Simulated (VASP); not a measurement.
# Cl (Fd-3m) in VASP: electric field gradients with PBE

Aim: the electric field gradients of Cl with PBE.

Program: VASP 6.6.1. These are calculated values, not measurements. Logs are shortened: lines on timing, memory, paths and dates and some standing lists are left out, and cuts for length are marked.

## Step 1: The cell of the first run

The structure is cubic, space group Fd-3m (No. 227). The conventional cell has a = 6.578 Å, b = 6.578 Å, c = 6.578 Å, α = 90.00°, β = 90.00°, γ = 90.00°. Cl (site symmetry -43m) has 4 Cl at 2.85 Å within 3.8 Å.

## Step 2: Electric field gradients, PBE (35.58 Å³/atom)

File INCAR:

```
SYSTEM = Cl
PREC     = Accurate       ! precision mode
ENCUT    = 520            ! plane-wave cutoff, eV
EDIFF    = 1E-8           ! SCF threshold, eV
ISMEAR   = -1             ! smearing method
SIGMA    = 0.08           ! smearing width, eV
LREAL    = .False.        ! projectors in reciprocal space
LASPH    = .True.         ! aspherical terms in the spheres
NELM     = 100            ! most SCF steps
ALGO     = Normal         ! electronic algorithm
ISIF     = 2              ! what is computed and relaxed
LWAVE    = .False.        ! write WAVECAR
LCHARG   = .False.        ! write CHGCAR
GGA      = PE             ! functional
LEFG     = .True.       
NBANDS   = 14             ! bands
```

File KPOINTS:

```
Automatic mesh
0
Gamma
  14 14 14
  0 0 0
```

File POSCAR:

```
Cl
1.0
    0.0000000000      3.2889059722      3.2889059722
    3.2889059722      0.0000000000      3.2889059722
    3.2889059722      3.2889059722      0.0000000000
Cl
2
Direct
    0.0000000000      0.0000000000      0.0000000000
    0.2500000000      0.2500000000      0.2500000000
```

Potentials or basis: VASP PAW PBE potentials, release 64 (Cl).

Started as:

```
> cat potpaw_PBE.64/Cl/POTCAR > POTCAR
> mpirun -np 1 vasp_std > vasp.out
```

OUTCAR:

```text
SYSTEM = Cl
   PREC = Accurate
   ENCUT = 520
   EDIFF = 1E-8
   ISMEAR = -1
   LREAL = .False.
   LASPH = .True.
   NELM = 100
   ISIF = 2
   GGA = PE

 ion  position               nearest neighbor table
   1  0.000  0.000  0.000-
   2  0.250  0.250  0.250-

  LATTYP: Found a face centered cubic cell.
 ALAT       =     6.5778119444

  Lattice vectors:

 A1 = (   0.0000000000,   3.2889059722,   3.2889059722)
 A2 = (   3.2889059722,   0.0000000000,   3.2889059722)
 A3 = (   3.2889059722,   3.2889059722,   0.0000000000)

Analysis of symmetry for initial positions (statically):
=====================================================================
 Subroutine PRICEL returns:
 Original cell was already a primitive cell.

 Routine SETGRP: Setting up the symmetry group for a
 face centered cubic supercell.

 Subroutine GETGRP returns: Found 48 space group operations
 (whereof 24 operations were pure point group operations)
 out of a pool of 48 trial point group operations.

The static configuration has the point symmetry T_d .
 The point group associated with its full space group is O_h .

Analysis of symmetry for dynamics (positions and initial velocities):
=====================================================================
 Subroutine PRICEL returns:
 Original cell was already a primitive cell.

 Routine SETGRP: Setting up the symmetry group for a
 face centered cubic supercell.

 Subroutine GETGRP returns: Found 48 space group operations
 (whereof 24 operations were pure point group operations)
 out of a pool of 48 trial point group operations.

The dynamic configuration has the point symmetry T_d .
 The point group associated with its full space group is O_h .

 Subroutine INISYM returns: Found 48 space group operations
 (whereof 24 operations are pure point group operations),
 and found     1 'primitive' translations

----------------------------------------------------------------------------------------

                                     Primitive cell

  volume of cell :      71.1516

  direct lattice vectors                    reciprocal lattice vectors
     0.000000000  3.288905972  3.288905972    -0.152026237  0.152026237  0.152026237
     3.288905972  0.000000000  3.288905972     0.152026237 -0.152026237  0.152026237
     3.288905972  3.288905972  0.000000000     0.152026237  0.152026237 -0.152026237

  length of vectors
     4.651215431  4.651215431  4.651215431     0.263317167  0.263317167  0.263317167

  position of ions in fractional coordinates (direct lattice)
     0.000000000  0.000000000  0.000000000
     0.250000000  0.250000000  0.250000000

  ion indices of the primitive-cell ions
   primitive index   ion index
                 1           1
                 2           2

----------------------------------------------------------------------------------------

 KPOINTS: Automatic mesh

Automatic generation of k-mesh.
 Grid dimensions read from file:
 generate k-points for:   14   14   14

 Generating k-lattice:

  Cartesian coordinates                     Fractional coordinates (reciprocal lattice)
    -0.010859017  0.010859017  0.010859017     0.071428571  0.000000000  0.000000000
     0.010859017 -0.010859017  0.010859017     0.000000000  0.071428571  0.000000000
     0.010859017  0.010859017 -0.010859017     0.000000000  0.000000000  0.071428571

  Length of vectors
     0.018808369  0.018808369  0.018808369

  Shift w.r.t. Gamma in fractional coordinates (k-lattice)
     0.000000000  0.000000000  0.000000000

 Subroutine IBZKPT returns following result:
 ===========================================

 Found    104 irreducible k-points:

 Following reciprocal coordinates:
            Coordinates               Weight
  0.000000  0.000000  0.000000      1.000000
  0.071429  0.000000  0.000000      8.000000
  0.142857  0.000000  0.000000      8.000000
  0.214286  0.000000  0.000000      8.000000
  0.285714  0.000000  0.000000      8.000000
  0.357143  0.000000  0.000000      8.000000
[... 16 lines left out ...]
  0.214286  0.142857  0.000000     24.000000
  0.285714  0.142857  0.000000     24.000000
 [... further k-points ...]
   k-points           NKPTS =    104   k-points in BZ     NKDIM =    104   number of bands    NBANDS=     14
   number of dos      NEDOS =    301   number of ions     NIONS =      2
   total plane-waves  NPLWV =  46656
   dimension x,y,z NGX =    36 NGY =   36 NGZ =   36
   dimension x,y,z NGXF=    72 NGYF=   72 NGZF=   72
   ions per type =               2
   NGX,Y,Z   is equivalent  to a cutoff of  12.87, 12.87, 12.87 a.u.
   NGXF,Y,Z  is equivalent  to a cutoff of  25.73, 25.73, 25.73 a.u.
 SYSTEM =  Cl
   PREC   = accura    normal or accurate (medium, high low for compatibility)
   ISTART =      0    job   : 0-new  1-cont  2-samecut
   ICHARG =      2    charge: 1-file 2-atom 10-const
   ISPIN  =      1    spin polarized calculation?
   LNONCOLLINEAR =      F non collinear calculations
   LSORBIT =      F    spin-orbit coupling
   LASPH  =      T    aspherical Exc in radial PAW
   ENCUT  =  520.0 eV  38.22 Ry    6.18 a.u.   8.65  8.65  8.65*2*pi/ulx,y,z
   NELM   =    100;   NELMIN=  2; NELMDL= -5     # of ELM steps
   EDIFF  = 0.1E-07   stopping-criterion for ELM
   LREAL  =      F    real-space projection
   EDIFFG = 0.1E-06   stopping-criterion for IOM
   NSW    =      0    number of steps for IOM
   IBRION =     -1    ionic relax: 0-MD 1-quasi-New 2-CG
   NFREE  =      0    steps in history (QN), initial steepest desc. (CG)
   ISIF   =      2    stress and relaxation
   ISYM   =      2    0-nonsym 1-usesym 2-fastsym
   POTIM  = 0.5000    time-step for ionic-motion
   TEBEG  =    0.0;   TEEND  =   0.0 temperature during run
   PSTRESS=    0.0 pullay stress
   NELECT =      14.0000    total number of electrons
   NUPDOWN=      -1.0000    fix difference up-down
   EMIN   =  10.00;   EMAX   =-10.00  energy-range for DOS
   EFERMI =   0.00;   METHOD = LEGACY
   ISMEAR =    -1;   SIGMA  =   0.08  broadening in eV -4-tet -1-fermi 0-gaus
   EFERMI_NEDOS =   21; number of points for ismear=-14 and -15
   IALGO  =     38    algorithm
   IMIX   =      4    mixing-type and parameters
     AMIX     =   0.40;   BMIX     =  1.00
     AMIX_MAG =   1.60;   BMIX_MAG =  1.00
  volume/ion in A,a.u.               =      35.58       240.08
  Fermi-wavevector in a.u.,A,eV,Ry     =   0.952188  1.799374 12.335886  0.906662
  Thomas-Fermi vector in A             =   2.080728
   LORBIT       =      0    0 simple, 1 ext, 2 COOP (PROOUT), +10 PAW based schemes
   GGA     = PE    functional components
   LHFCALC =     F    Hartree Fock is set to
   AEXX    =    0.0000 exact exchange contribution
   IVDW    =     0    specifies the selected vdW correction
   LEPSILON=     F    determine dielectric tensor
   LRPA    =     F    only Hartree local field effects (RPA)
 non-spin polarized calculation
  energy-cutoff  :      520.00
  volume of cell :       71.15
 maximum number of plane-waves:      1934
   NGX = 17   NGY = 17   NGZ = 17

 number of electron      14.0000003 magnetization

 Free energy of the ion-electron system (eV)
  ---------------------------------------------------
  ext. energy  EPLUGINS =         0.00000000
  ---------------------------------------------------
  free energy    TOTEN  =        -2.02297820 eV

  energy without entropy =       -1.90810574  energy(sigma->0) =       -1.96554197

 E-fermi :  -1.7507     XC(G=0):  -6.8612

 val. band max:       -1.7555528653   @ k =   0.4286   0.2857   0.0714
 cond. band min:      -1.7465271508   @ k =  -0.2143   0.3571   0.1429
 fundamental gap:      0.0090257144
 Fermi energy:        -1.7507002186

 k-point     1 :       0.0000    0.0000    0.0000
  band No.  band energies     occupation
      1     -16.5435      2.00000
      2     -14.4236      2.00000
      3      -4.2209      2.00000
      4      -4.2209      2.00000
      5      -4.2209      2.00000
      6      -2.4988      1.99983
      7      -2.4988      1.99983
      8      -2.4988      1.99983
      9       4.7246      0.00000
     10       8.9703      0.00000
     11       8.9703      0.00000
     12      10.3891      0.00000
     13      10.3891      0.00000
     14      10.3891      0.00000

 k-point     2 :       0.0714    0.0000    0.0000
  band No.  band energies     occupation
      1     -16.5263      2.00000
      2     -14.4476      2.00000
      3      -4.2439      2.00000
      4      -4.2439      2.00000
      5      -4.2398      2.00000
      6      -2.4806      1.99978
      7      -2.4695      1.99975
      8      -2.4695      1.99975
      9       4.8223      0.00000
     10       8.8564      0.00000
     11       8.8564      0.00000
     12      10.3022      0.00000
     13      10.6083      0.00000
     14      10.6083      0.00000

 k-point     3 :       0.1429    0.0000    0.0000
  band No.  band energies     occupation
      1     -16.4759      2.00000
      2     -14.5170      2.00000
      3      -4.3045      2.00000
      4      -4.3045      2.00000
      5      -4.2960      2.00000
      6      -2.4219      1.99955
      7      -2.3916      1.99934
      8      -2.3916      1.99934
      9       5.0957      0.00000
     10       8.6555      0.00000
     11       8.6555      0.00000
     12      10.0962      0.00000
     13      11.0997      0.00000
     14      11.0997      0.00000
[... 324 lines left out ...]
 k-point    23 :       0.2143    0.1429    0.0000
  band No.  band energies     occupation
      1     -16.3918      2.00000
      2     -14.6297      2.00000
      3      -4.5132      2.00000
      4      -4.4993      2.00000
      5      -4.0751      2.00000
      6      -2.6773      1.99998
      7      -2.1435      1.98536
      8      -2.1370      1.98413
      9       5.5220      0.00000
     10       7.7149      0.00000
     11       9.2501      0.00000
     12      10.7015      0.00000
     13      11.0689      0.00000
     14      11.0892      0.00000

 k-point    24 :       0.2857    0.1429    0.0000
  band No.  band energies     occupation
      1     -16.3048      2.00000
      2     -14.7426      2.00000
      3      -4.6380      2.00000
      4      -4.5773      2.00000
      5      -4.0721      2.00000
      6      -2.6458      1.99997
      7      -2.0368      1.94556
      8      -2.0036      1.91875
      9       5.9009      0.00000
     10       7.5481      0.00000
     11       9.1960      0.00000
     12      10.2483      0.00000
     13      10.7912      0.00000
     14      11.2337      0.00000

 [... further k-points ...]
[... 5 lines left out ...]
  --------------------------------------------------------------------------------------
  -------------------------------------------------------------------------------------
  Total       -0.3535063     -0.3535063     -0.3535063     -0.0000000      0.0000000      0.0000000
  in kB       -7.9601894     -7.9601894     -7.9601894     -0.0000000      0.0000000      0.0000000
  external PRESSURE =      -7.9601894 kB  Pullay stress =       0.0000000 kB

 VOLUME and BASIS-vectors are now :
 -----------------------------------------------------------------------------
  energy-cutoff  :      520.00
  volume of cell :       71.15
      direct lattice vectors                 reciprocal lattice vectors
     0.000000000  3.288905972  3.288905972    -0.152026237  0.152026237  0.152026237
     3.288905972  0.000000000  3.288905972     0.152026237 -0.152026237  0.152026237
     3.288905972  3.288905972  0.000000000     0.152026237  0.152026237 -0.152026237

 POSITION                                       TOTAL-FORCE (eV/Angst)
 -----------------------------------------------------------------------------------
      0.00000      0.00000      0.00000        -0.000000     -0.000000     -0.000000
      1.64445      1.64445      1.64445         0.000000      0.000000      0.000000
 -----------------------------------------------------------------------------------
    total drift:                                0.000000      0.000000      0.000000

  FREE ENERGIE OF THE ION-ELECTRON SYSTEM (eV)
  ---------------------------------------------------
  free  energy   TOTEN  =        -2.0229782001 eV

  energy  without entropy=       -1.9081057434  energy(sigma->0) =       -1.96554197

 Electric field gradients (V/A^2)
---------------------------------------------------------------------
 ion       V_xx      V_yy      V_zz      V_xy      V_xz      V_yz
---------------------------------------------------------------------
   1       0.000    -0.000    -0.000    -0.001    -0.001    -0.001
   2       0.000    -0.000    -0.000    -0.001    -0.001    -0.001
---------------------------------------------------------------------

 Electric field gradients after diagonalization (V/A^2)
 (convention: |V_zz| > |V_xx| > |V_yy|)
----------------------------------------------------------------------
 ion       V_xx      V_yy      V_zz     asymmetry (V_yy - V_xx)/ V_zz
----------------------------------------------------------------------
   1       0.001     0.001    -0.001       0.000
   2       0.001     0.001    -0.001       0.000
----------------------------------------------------------------------

           NMR quadrupolar parameters

 Cq : quadrupolar parameter    Cq=e*Q*V_zz/h
 eta: asymmetry parameters     (V_yy - V_xx)/ V_zz
 Q  : nuclear electric quadrupole moment in mb (millibarn)
----------------------------------------------------------------------
 ion       Cq(MHz)       eta       Q (mb)
----------------------------------------------------------------------
   1      -0.000       0.000       1.000
   2      -0.000       0.000       1.000
----------------------------------------------------------------------
```

Run time: 2.9 min. Hardware: 1 thread of AMD EPYC 7R43 (Zen 3), shared host; peak memory 0.19 GiB.

Results:

```
Free energy                             : -2.0230 eV
Pressure                                : -0.8 GPa
Band gap on the k mesh                  : zero (bands 7 and 8 overlap by 1.05 eV)
Largest electric field gradient by atom : zero within the noise of the run
```

Levels at points of the mesh, in eV from the Fermi level:
```
           k point  band 5  band 6  band 7  band 8  band 9  band 10
(0.00, 0.00, 0.00)   -2.47   -0.75   -0.75   -0.75    6.48    10.72
(0.50, 0.00, 0.00)   -2.84   -0.26   -0.26   -0.16    8.79     9.38
(0.50, 0.50, 0.00)   -1.65   -1.65    0.30    0.30    8.39     8.39
```
